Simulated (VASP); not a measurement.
# GeW (rocksalt type) (Fm-3m) in VASP: notebook, part 2 of 2

VASP 6.6.1. The steps go on from the part before.

### 4 Single point, r2SCAN (11.43 Å³/atom)

This run uses another cell than the first one, of 11.43 Å³/atom.

Contents of POSCAR:

```
GeW
1.0
    0.0000000000      2.2524290794      2.2524290794
    2.2524290794      0.0000000000      2.2524290794
    2.2524290794      2.2524290794      0.0000000000
W Ge
1 1
Direct
    0.0000000000      0.0000000000      0.0000000000
    0.5000000000      0.5000000000      0.5000000000
```

Contents of INCAR.step1:

```
SYSTEM = GeW
PREC = Accurate
ENCUT = 550
ISMEAR = -1
SIGMA = 0.1
LREAL = .False.
LASPH = .True.
NELM = 120
NBANDS = 21
GGA = PE
ALGO = Normal
EDIFF = 1E-5
LWAVE = .True.
LCHARG = .False.
GGA_COMPAT = .False.
```

Contents of INCAR.step2:

```
SYSTEM = GeW
PREC = Accurate
ENCUT = 550
EDIFF = 1E-6
ISMEAR = -1
SIGMA = 0.1
LREAL = .False.
LASPH = .True.
NELM = 120
ALGO = Normal
ISIF = 2
LWAVE = .False.
LCHARG = .False.
METAGGA = R2SCAN
LMIXTAU = .True.
NBANDS = 21
ISTART = 1
GGA_COMPAT = .False.
```

Contents of KPOINTS:

```
Automatic mesh
0
Gamma
  13 13 13
  0 0 0
```

Potentials or basis: VASP PAW PBE potentials, release 64 (W_sv, Ge_d).

Run with:

```
cat potpaw_PBE.64/W_sv/POTCAR potpaw_PBE.64/Ge_d/POTCAR > POTCAR
cp INCAR.step1 INCAR
mpirun -np 1 vasp_std > vasp.out
cp INCAR.step2 INCAR
mpirun -np 1 vasp_std > vasp.out
```

OUTCAR:

```text
SYSTEM = GeW
   PREC = Accurate
   ENCUT = 550
   EDIFF = 1E-6
   ISMEAR = -1
   LREAL = .False.
   LASPH = .True.
   NELM = 120
   ISIF = 2
   METAGGA = R2SCAN
   ISTART = 1

 ion  position               nearest neighbor table
   1  0.000  0.000  0.000-   2 2.25   2 2.25   2 2.25   2 2.25   2 2.25   2 2.25
   2  0.500  0.500  0.500-   1 2.25   1 2.25   1 2.25   1 2.25   1 2.25   1 2.25

  LATTYP: Found a face centered cubic cell.
 ALAT       =     4.5048581588

  Lattice vectors:

 A1 = (   0.0000000000,   2.2524290794,   2.2524290794)
 A2 = (   2.2524290794,   0.0000000000,   2.2524290794)
 A3 = (   2.2524290794,   2.2524290794,   0.0000000000)

Analysis of symmetry for initial positions (statically):
=====================================================================
 Subroutine PRICEL returns:
 Original cell was already a primitive cell.

 Routine SETGRP: Setting up the symmetry group for a
 face centered cubic supercell.

 Subroutine GETGRP returns: Found 48 space group operations
 (whereof 48 operations were pure point group operations)
 out of a pool of 48 trial point group operations.

[... 152 lines left out ...]

 Free energy of the ion-electron system (eV)
  ---------------------------------------------------
  ext. energy  EPLUGINS =         0.00000000
  ---------------------------------------------------
  free energy    TOTEN  =       -59.42206710 eV

  energy without entropy =      -59.38627940  energy(sigma->0) =      -59.40417325

 E-fermi :  15.2438     XC(G=0): -16.2650

 val. band max:       15.2372053028   @ k =  -0.3077   0.3077   0.0769
 cond. band min:      15.2441019117   @ k =   0.3846   0.3846   0.0000
 fundamental gap:      0.0068966088
 Fermi energy:        15.2438273668

 k-point     1 :       0.0000    0.0000    0.0000
  band No.  band energies     occupation
      1     -60.9544      2.00000
      2     -24.7317      2.00000
      3     -24.7317      2.00000
      4     -24.7317      2.00000
      5     -11.2445      2.00000
      6     -11.2445      2.00000
[... 565 lines left out ...]
     20      29.5507      0.00000
     21      30.2738      0.00000

 [... further k-points ...]
[... 5 lines left out ...]
  --------------------------------------------------------------------------------------
  -------------------------------------------------------------------------------------
  Total       23.6570470     23.6570470     23.6570470      0.0000000      0.0000000      0.0000000
  in kB     1658.3940930   1658.3940930   1658.3940930      0.0000000      0.0000000      0.0000000
  external PRESSURE =    1658.3940930 kB  Pullay stress =       0.0000000 kB

 VOLUME and BASIS-vectors are now :
 -----------------------------------------------------------------------------
  energy-cutoff  :      550.00
  volume of cell :       22.86
      direct lattice vectors                 reciprocal lattice vectors
     0.000000000  2.252429079  2.252429079    -0.221982572  0.221982572  0.221982572
     2.252429079  0.000000000  2.252429079     0.221982572 -0.221982572  0.221982572
     2.252429079  2.252429079  0.000000000     0.221982572  0.221982572 -0.221982572

 POSITION                                       TOTAL-FORCE (eV/Angst)
 -----------------------------------------------------------------------------------
      0.00000      0.00000      0.00000         0.000000      0.000000      0.000000
      2.25243      2.25243      2.25243        -0.000000      0.000000     -0.000000
 -----------------------------------------------------------------------------------
    total drift:                                0.000000     -0.000000      0.000000

  FREE ENERGIE OF THE ION-ELECTRON SYSTEM (eV)
  ---------------------------------------------------
  free  energy   TOTEN  =       -59.4220670971 eV

  energy  without entropy=      -59.3862793990  energy(sigma->0) =      -59.40417325
```

OSZICAR.step1:

```text
N       E                     dE             d eps       ncg     rms          rms(c)
DAV:   1     0.211702042724E+03    0.21170E+03   -0.14172E+04  4346   0.345E+03
DAV:   2     0.425966689062E+01   -0.20744E+03   -0.19951E+03  3608   0.606E+02
DAV:   3    -0.118749598299E+02   -0.16135E+02   -0.15881E+02  3983   0.116E+02
DAV:   4    -0.121260049056E+02   -0.25105E+00   -0.25085E+00  3903   0.150E+01
DAV:   5    -0.121285793766E+02   -0.25745E-02   -0.25744E-02  4025   0.168E+00    0.368E+01
DAV:   6    -0.116031588161E+02    0.52542E+00   -0.71406E-01  4831   0.105E+01    0.166E+01
DAV:   7    -0.114862747143E+02    0.11688E+00   -0.11484E-01  4117   0.351E+00    0.324E+00
DAV:   8    -0.114745109821E+02    0.11764E-01   -0.13826E-02  4449   0.196E+00    0.165E-01
DAV:   9    -0.114743697359E+02    0.14125E-03   -0.92783E-04  4459   0.650E-01    0.791E-02
DAV:  10    -0.114743828928E+02   -0.13157E-04   -0.85239E-05  4785   0.143E-01    0.186E-02
DAV:  11    -0.114743742127E+02    0.86802E-05   -0.16503E-05  2686   0.887E-02
   1 F= -.11474374E+02 E0= -.11455724E+02  d E =-.373014E-01
```

It used 92 s of CPU time on 1 thread of Intel(R) Xeon(R) Processor (Emerald Rapids) (shared host).

What came out:

```yaml
Free_energy: -59.4221 eV
Pressure: 165.8 GPa
Band_gap_on_the_k_mesh: zero (bands 14 and 15 overlap by 3.28 eV)
```

Caveat: the cell stands under pressure; the PAW data sets were made with another functional, which shifts forces and pressure a little; spin-orbit coupling is left out, which moves the levels of the heavy elements.

### 5 Single point, r2SCAN (12.77 Å³/atom)

This run uses another cell than the first one, of 12.77 Å³/atom.

Contents of POSCAR:

```
GeW
1.0
    0.0000000000      2.3375057368      2.3375057368
    2.3375057368      0.0000000000      2.3375057368
    2.3375057368      2.3375057368      0.0000000000
W Ge
1 1
Direct
    0.0000000000      0.0000000000      0.0000000000
    0.5000000000      0.5000000000      0.5000000000
```

Contents of INCAR.step1:

```
SYSTEM = GeW
PREC     = Accurate       ! precision mode
ENCUT    = 550            ! plane-wave cutoff, eV
ISMEAR   = -1             ! smearing method
SIGMA    = 0.1            ! smearing width, eV
LREAL    = .False.        ! projectors in reciprocal space
LASPH    = .True.         ! aspherical terms in the spheres
NELM     = 120            ! most SCF steps
NBANDS   = 21             ! bands
GGA      = PE             ! functional
ALGO     = Normal         ! electronic algorithm
EDIFF    = 1E-5           ! SCF threshold, eV
LWAVE    = .True.         ! write WAVECAR
LCHARG   = .False.        ! write CHGCAR
GGA_COMPAT= .False.
```

Contents of INCAR.step2:

```
SYSTEM = GeW
PREC     = Accurate       ! precision mode
ENCUT    = 550            ! plane-wave cutoff, eV
EDIFF    = 1E-6           ! SCF threshold, eV
ISMEAR   = -1             ! smearing method
SIGMA    = 0.1            ! smearing width, eV
LREAL    = .False.        ! projectors in reciprocal space
LASPH    = .True.         ! aspherical terms in the spheres
NELM     = 120            ! most SCF steps
ALGO     = Normal         ! electronic algorithm
ISIF     = 2              ! what is computed and relaxed
LWAVE    = .False.        ! write WAVECAR
LCHARG   = .True.         ! write CHGCAR
METAGGA  = R2SCAN         ! meta-GGA
LMIXTAU  = .True.       
LELF     = .True.         ! ELF
LVHAR    = .True.       
NBANDS   = 21             ! bands
ISTART   = 1            
GGA_COMPAT= .False.
```

KPOINTS is that of step 4.

Run with:

```
cat potpaw_PBE.64/W_sv/POTCAR potpaw_PBE.64/Ge_d/POTCAR > POTCAR
cp INCAR.step1 INCAR
mpirun -np 1 vasp_std > vasp.out
cp INCAR.step2 INCAR
mpirun -np 1 vasp_std > vasp.out
```

It took 7.1 min on 1 thread of Intel Xeon 8481C, shared host; peak memory 0.2 GiB.

It converged, with:

```
Free energy            : -61.5456 eV
Pressure               : 93.0 GPa
Band gap on the k mesh : zero (bands 14 and 15 overlap by 2.85 eV)
```

Levels at points of the mesh, in eV from the Fermi level:
```tsv
k point	band 11	band 12	band 13	band 14	band 15	band 16	band 17	band 18
(0.00, 0.00, 0.00)	-2.80	-2.80	-2.80	-1.45	-1.45	3.12	3.12	3.12
```

Caveat: the cell stands under pressure; the PAW data sets were made with another functional, which shifts forces and pressure a little; spin-orbit coupling is left out, which moves the levels of the heavy elements.

### 6 Summary

| cell | gap on the mesh (eV) | pressure (GPa) |
| --- | --- | --- |
| a = 3.055 Å, angles 60.0°, 2 atoms | none | 287.3 |
| a = 3.185 Å, angles 60.0°, 2 atoms | none | 165.8 |
| a = 3.306 Å, angles 60.0°, 2 atoms | none | 93.0 |

Alike in all rows: task single point; level r2SCAN; potentials or basis VASP PAW PBE potentials, release 64 (W_sv, Ge_d); no spin polarisation; k mesh 13 × 13 × 13; cutoff (eV) 550; smearing fermi-dirac 0.1 eV.

Caveats: the cell stands under pressure; the PAW data sets were made with another functional, which shifts forces and pressure a little; spin-orbit coupling is left out, which moves the levels of the heavy elements.

Total energies depend on the potentials used, so only differences within one code and one set of settings carry meaning.

The gap in the log of VASP goes by the Fermi energy; the results here count the filled bands.